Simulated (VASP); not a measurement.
# Hg2H3F (P4mm) in VASP: single point with PBE

Aim: the single point of Hg2H3F with PBE.

All numbers are computed with VASP 6.6.1; they aren't measurements. Logs are shortened: lines on timing, memory, paths and dates and some standing lists are left out, and cuts for length are marked.

## 1. The cell of the first run

The structure is tetragonal, space group P4mm (No. 99). Conventional cell: a = 4.051 Å, b = 4.051 Å, c = 7.442 Å, α = 90.00°, β = 90.00°, γ = 90.00°. Within 3.5 Å of Hg (site symmetry 4mm) lie 5 H at 2.53 to 3.41 Å and 4 Hg at 3.37 Å and 1 F at 3.48 Å. Within 4.4 Å of Hg (site symmetry 4mm) lie 8 H at 3.07 to 4.37 Å and 8 Hg at 3.37 to 4.05 Å and 4 F at 3.61 Å. Within 1.0 Å of H (site symmetry 4mm) lie 1 H at 0.75 Å. Within 1.0 Å of H (site symmetry 4mm) lie 1 H at 0.75 Å. Within 1.3 Å of H (site symmetry 4mm) lie 1 F at 0.95 Å. Within 1.3 Å of F (site symmetry 4mm) lie 1 H at 0.95 Å.

## 2. Single point, PBE (20.36 Å³/atom)

Contents of INCAR:

```
  PREC = Accurate
  ENCUT = 700
  EDIFF = 1E-6
  ISMEAR = 0
  SIGMA = 0.02
  LREAL = F
  LASPH = T
  NELM = 120
  ALGO = Normal
  ISIF = 2
  LWAVE = F
  LCHARG = F
  GGA = PE
  NBANDS = 34
  GGA_COMPAT = F
```

Contents of KPOINTS:

```
regular mesh
0
Gamma
  6 6 4
```

Contents of POSCAR:

```
Hg2H3F
1.0
    4.0514211912      0.0000000000      0.0000000000
    0.0000000000      4.0514211912      0.0000000000
    0.0000000000      0.0000000000      7.4423285581
Hg H F
2 3 1
Direct
    0.0000000000      0.0000000000      0.0067977173
    0.5000000000      0.5000000000      0.2451150316
    0.5000000000      0.5000000000      0.6576293623
    0.5000000000      0.5000000000      0.7587484421
    0.0000000000      0.0000000000      0.6663705113
    0.0000000000      0.0000000000      0.5393389355
```

Potentials or basis: VASP PAW PBE potentials, release 64 (Hg_sv_GW, H, F).

Started as:

```sh
$ cat potpaw_PBE.64/Hg_sv_GW/POTCAR potpaw_PBE.64/H/POTCAR potpaw_PBE.64/F/POTCAR > POTCAR
$ mpirun -np 1 vasp_std > vasp.out
```

OUTCAR:

```text
PREC = Accurate
   ENCUT = 700
   EDIFF = 1E-6
   ISMEAR = 0
   LREAL = F
   LASPH = T
   NELM = 120
   ISIF = 2
   GGA = PE

 ion  position               nearest neighbor table
   1  0.000  0.000  0.007-
   2  0.500  0.500  0.245-
   3  0.500  0.500  0.658-   4 0.75
   4  0.500  0.500  0.759-   3 0.75
   5  0.000  0.000  0.666-   6 0.95
   6  0.000  0.000  0.539-   5 0.95

  LATTYP: Found a simple tetragonal cell.
 ALAT       =     4.0514211912
 C/A-ratio  =     1.8369673768

  Lattice vectors:

 A1 = (   4.0514211912,   0.0000000000,   0.0000000000)
 A2 = (   0.0000000000,   4.0514211912,   0.0000000000)
 A3 = (   0.0000000000,   0.0000000000,   7.4423285581)

Analysis of symmetry for initial positions (statically):
=====================================================================
 Subroutine PRICEL returns:
 Original cell was already a primitive cell.

 Routine SETGRP: Setting up the symmetry group for a
 simple tetragonal supercell.

 Subroutine GETGRP returns: Found  8 space group operations
 (whereof  8 operations were pure point group operations)
 out of a pool of 16 trial point group operations.

The static configuration has the point symmetry C_4v.

Analysis of symmetry for dynamics (positions and initial velocities):
=====================================================================
 Subroutine PRICEL returns:
 Original cell was already a primitive cell.

 Routine SETGRP: Setting up the symmetry group for a
 simple tetragonal supercell.

 Subroutine GETGRP returns: Found  8 space group operations
 (whereof  8 operations were pure point group operations)
 out of a pool of 16 trial point group operations.

The dynamic configuration has the point symmetry C_4v.

 Subroutine INISYM returns: Found  8 space group operations
 (whereof  8 operations are pure point group operations),
 and found     1 'primitive' translations

----------------------------------------------------------------------------------------

                                     Primitive cell

  volume of cell :     122.1585

  direct lattice vectors                    reciprocal lattice vectors
     4.051421191  0.000000000  0.000000000     0.246826966  0.000000000  0.000000000
     0.000000000  4.051421191  0.000000000     0.000000000  0.246826966  0.000000000
     0.000000000  0.000000000  7.442328558     0.000000000  0.000000000  0.134366548

  length of vectors
     4.051421191  4.051421191  7.442328558     0.246826966  0.246826966  0.134366548

  position of ions in fractional coordinates (direct lattice)
     0.000000000  0.000000000  0.006797717
     0.500000000  0.500000000  0.245115032
     0.500000000  0.500000000  0.657629362
     0.500000000  0.500000000  0.758748442
     0.000000000  0.000000000  0.666370511
     0.000000000  0.000000000  0.539338935

  ion indices of the primitive-cell ions
   primitive index   ion index
                 1           1
                 2           2
                 3           3
                 4           4
                 5           5
                 6           6

----------------------------------------------------------------------------------------

 KPOINTS: regular mesh

Automatic generation of k-mesh.
 Grid dimensions read from file:
 generate k-points for:    6    6    4

 Generating k-lattice:

  Cartesian coordinates                     Fractional coordinates (reciprocal lattice)
     0.041137828  0.000000000  0.000000000     0.166666667  0.000000000  0.000000000
     0.000000000  0.041137828  0.000000000     0.000000000  0.166666667  0.000000000
     0.000000000  0.000000000  0.033591637     0.000000000  0.000000000  0.250000000

  Length of vectors
     0.041137828  0.041137828  0.033591637

  Shift w.r.t. Gamma in fractional coordinates (k-lattice)
     0.000000000  0.000000000  0.000000000

 Subroutine IBZKPT returns following result:
 ===========================================

 Found     30 irreducible k-points:

 Following reciprocal coordinates:
            Coordinates               Weight
  0.000000  0.000000  0.000000      1.000000
  0.166667  0.000000  0.000000      4.000000
  0.333333  0.000000  0.000000      4.000000
  0.500000  0.000000  0.000000      2.000000
  0.166667  0.166667  0.000000      4.000000
  0.333333  0.166667  0.000000      8.000000
[... 16 lines left out ...]
  0.333333  0.000000  0.500000      4.000000
  0.500000  0.000000  0.500000      2.000000
 [... further k-points ...]
   k-points           NKPTS =     30   k-points in BZ     NKDIM =     30   number of bands    NBANDS=     34
   number of dos      NEDOS =    301   number of ions     NIONS =      6
   total plane-waves  NPLWV =  82944
   dimension x,y,z NGX =    36 NGY =   36 NGZ =   64
   dimension x,y,z NGXF=    72 NGYF=   72 NGZF=  128
   ions per type =               2   3   1
   NGX,Y,Z   is equivalent  to a cutoff of  14.77, 14.77, 14.30 a.u.
   NGXF,Y,Z  is equivalent  to a cutoff of  29.54, 29.54, 28.59 a.u.
 SYSTEM =  unknown system
   PREC   = accura    normal or accurate (medium, high low for compatibility)
   ISTART =      0    job   : 0-new  1-cont  2-samecut
   ICHARG =      2    charge: 1-file 2-atom 10-const
   ISPIN  =      1    spin polarized calculation?
   LNONCOLLINEAR =      F non collinear calculations
   LSORBIT =      F    spin-orbit coupling
   LASPH  =      T    aspherical Exc in radial PAW
   ENCUT  =  700.0 eV  51.45 Ry    7.17 a.u.   8.74  8.74 16.06*2*pi/ulx,y,z
   NELM   =    120;   NELMIN=  2; NELMDL= -5     # of ELM steps
   EDIFF  = 0.1E-05   stopping-criterion for ELM
   LREAL  =      F    real-space projection
   EDIFFG = 0.1E-04   stopping-criterion for IOM
   NSW    =      0    number of steps for IOM
   IBRION =     -1    ionic relax: 0-MD 1-quasi-New 2-CG
   NFREE  =      0    steps in history (QN), initial steepest desc. (CG)
   ISIF   =      2    stress and relaxation
   ISYM   =      2    0-nonsym 1-usesym 2-fastsym
   POTIM  = 0.5000    time-step for ionic-motion
   TEBEG  =    0.0;   TEEND  =   0.0 temperature during run
   PSTRESS=    0.0 pullay stress
   NELECT =      50.0000    total number of electrons
   NUPDOWN=      -1.0000    fix difference up-down
   EMIN   =  10.00;   EMAX   =-10.00  energy-range for DOS
   EFERMI =   0.00;   METHOD = LEGACY
   ISMEAR =     0;   SIGMA  =   0.02  broadening in eV -4-tet -1-fermi 0-gaus
   EFERMI_NEDOS =   21; number of points for ismear=-14 and -15
   IALGO  =     38    algorithm
   IMIX   =      4    mixing-type and parameters
     AMIX     =   0.40;   BMIX     =  1.00
     AMIX_MAG =   1.60;   BMIX_MAG =  1.00
  volume/ion in A,a.u.               =      20.36       137.39
  Fermi-wavevector in a.u.,A,eV,Ry     =   1.215506  2.296972 20.101979  1.477454
  Thomas-Fermi vector in A             =   2.350890
   LORBIT       =      0    0 simple, 1 ext, 2 COOP (PROOUT), +10 PAW based schemes
   GGA     = PE    functional components
   LHFCALC =     F    Hartree Fock is set to
   AEXX    =    0.0000 exact exchange contribution
   IVDW    =     0    specifies the selected vdW correction
   LEPSILON=     F    determine dielectric tensor
   LRPA    =     F    only Hartree local field effects (RPA)
 non-spin polarized calculation
 Gauss-broadening in eV      SIGMA  =   0.02
  energy-cutoff  :      700.00
  volume of cell :      122.16
 maximum number of plane-waves:      5169
 NGX is ok and might be reduce to    36

 number of electron      49.9999989 magnetization

 Free energy of the ion-electron system (eV)
  ---------------------------------------------------
  ext. energy  EPLUGINS =         0.00000000
  ---------------------------------------------------
  free energy    TOTEN  =       -15.05167977 eV

  energy without entropy =      -15.05167977  energy(sigma->0) =      -15.05167977

 E-fermi :  -0.6448     XC(G=0):  -7.7117

 val. band max:       -1.0166074140   @ k =   0.5000   0.5000   0.0000
 cond. band min:       1.4380387355   @ k =   0.5000   0.0000   0.5000
 fundamental gap:      2.4546461495
 Fermi energy:        -0.6447668837

 k-point     1 :       0.0000    0.0000    0.0000
  band No.  band energies     occupation
      1    -113.9691      2.00000
      2    -113.6721      2.00000
      3     -62.3379      2.00000
      4     -62.3015      2.00000
      5     -62.3015      2.00000
      6     -62.0213      2.00000
[... 26 lines left out ...]
     33       9.1404      0.00000
     34       9.4016      0.00000

 k-point     2 :       0.1667    0.0000    0.0000
  band No.  band energies     occupation
      1    -113.9690      2.00000
      2    -113.6721      2.00000
      3     -62.3379      2.00000
      4     -62.3016      2.00000
      5     -62.3014      2.00000
      6     -62.0214      2.00000
[... 26 lines left out ...]
     33       9.2168      0.00000
     34       9.7521      0.00000

 k-point     3 :       0.3333    0.0000    0.0000
  band No.  band energies     occupation
      1    -113.9690      2.00000
      2    -113.6721      2.00000
      3     -62.3379      2.00000
      4     -62.3018      2.00000
      5     -62.3014      2.00000
      6     -62.0217      2.00000
[... 26 lines left out ...]
     33       9.2761      0.00000
     34       9.8423      0.00000

 k-point     4 :       0.5000    0.0000    0.0000
  band No.  band energies     occupation
      1    -113.9690      2.00000
      2    -113.6721      2.00000
      3     -62.3379      2.00000
      4     -62.3020      2.00000
      5     -62.3014      2.00000
      6     -62.0218      2.00000
[... 26 lines left out ...]
     33       9.3308      0.00000
     34       9.9488      0.00000

 k-point     5 :       0.1667    0.1667    0.0000
  band No.  band energies     occupation
      1    -113.9690      2.00000
      2    -113.6721      2.00000
      3     -62.3379      2.00000
      4     -62.3016      2.00000
      5     -62.3015      2.00000
      6     -62.0214      2.00000
[... 621 lines left out ...]
 k-point    22 :       0.1667    0.0000    0.5000
  band No.  band energies     occupation
      1    -113.9691      2.00000
      2    -113.6721      2.00000
      3     -62.3379      2.00000
      4     -62.3016      2.00000
      5     -62.3014      2.00000
      6     -62.0214      2.00000
[... 26 lines left out ...]
     33       9.7710      0.00000
     34      10.8489      0.00000

 k-point    23 :       0.3333    0.0000    0.5000
  band No.  band energies     occupation
      1    -113.9690      2.00000
      2    -113.6721      2.00000
      3     -62.3379      2.00000
      4     -62.3018      2.00000
      5     -62.3014      2.00000
      6     -62.0217      2.00000
[... 26 lines left out ...]
     33       8.7758      0.00000
     34      10.0505      0.00000

 k-point    24 :       0.5000    0.0000    0.5000
  band No.  band energies     occupation
      1    -113.9690      2.00000
      2    -113.6721      2.00000
      3     -62.3379      2.00000
      4     -62.3020      2.00000
      5     -62.3014      2.00000
      6     -62.0218      2.00000
[... 26 lines left out ...]
     33       8.6491      0.00000
     34       9.8704      0.00000

 [... further k-points ...]

------------------------ aborting loop because EDIFF is reached ----------------------------------------

  FORCE on cell =-STRESS in cart. coord.  units (eV):
  Direction    XX          YY          ZZ          XY          YZ          ZX
  --------------------------------------------------------------------------------------
  -------------------------------------------------------------------------------------
  Total        0.1259933      0.1259933      0.3346778      0.0000000      0.0000000     -0.0000000
  in kB        1.6524735      1.6524735      4.3894883      0.0000000      0.0000000     -0.0000000
  external PRESSURE =       2.5648118 kB  Pullay stress =       0.0000000 kB

 VOLUME and BASIS-vectors are now :
 -----------------------------------------------------------------------------
  energy-cutoff  :      700.00
  volume of cell :      122.16
      direct lattice vectors                 reciprocal lattice vectors
     4.051421191  0.000000000  0.000000000     0.246826966  0.000000000  0.000000000
     0.000000000  4.051421191  0.000000000     0.000000000  0.246826966  0.000000000
     0.000000000  0.000000000  7.442328558     0.000000000  0.000000000  0.134366548

 POSITION                                       TOTAL-FORCE (eV/Angst)
 -----------------------------------------------------------------------------------
      0.00000      0.00000      0.05059         0.000000      0.000000     -0.002752
      2.02571      2.02571      1.82423         0.000000     -0.000000     -0.000029
      2.02571      2.02571      4.89429         0.000000      0.000000      0.015196
      2.02571      2.02571      5.64686         0.000000     -0.000000     -0.015075
      0.00000      0.00000      4.95935         0.000000     -0.000000      0.271387
      0.00000      0.00000      4.01394         0.000000      0.000000     -0.268727
 -----------------------------------------------------------------------------------
    total drift:                                0.000000     -0.000000      0.001122

  FREE ENERGIE OF THE ION-ELECTRON SYSTEM (eV)
  ---------------------------------------------------
  free  energy   TOTEN  =       -15.0516797743 eV

  energy  without entropy=      -15.0516797743  energy(sigma->0) =      -15.05167977
```

It took 3.5 min on 1 thread of AMD EPYC 7R13 (Zen 3), shared host; peak memory 0.36 GiB.

Results:

```yaml
Free_energy: -15.0517 eV
Pressure: 0.3 GPa
Largest_force: 0.271 eV/Å
Band_gap_on_the_k_mesh: 2.45 eV (least direct gap 2.51 eV)
```

Forces in eV/Å, atoms in the order of the input:
```
Hg   0.000  0.000 -0.003
Hg   0.000  0.000  0.000
H    0.000  0.000  0.015
H    0.000  0.000 -0.015
H    0.000  0.000  0.271
F    0.000  0.000 -0.269
```

Stress tensor (GPa, compression positive):
```
0.17 0.00 0.00
0.00 0.17 0.00
0.00 0.00 0.44
```

Caveat: spin-orbit coupling is left out, which moves the levels of the heavy elements.
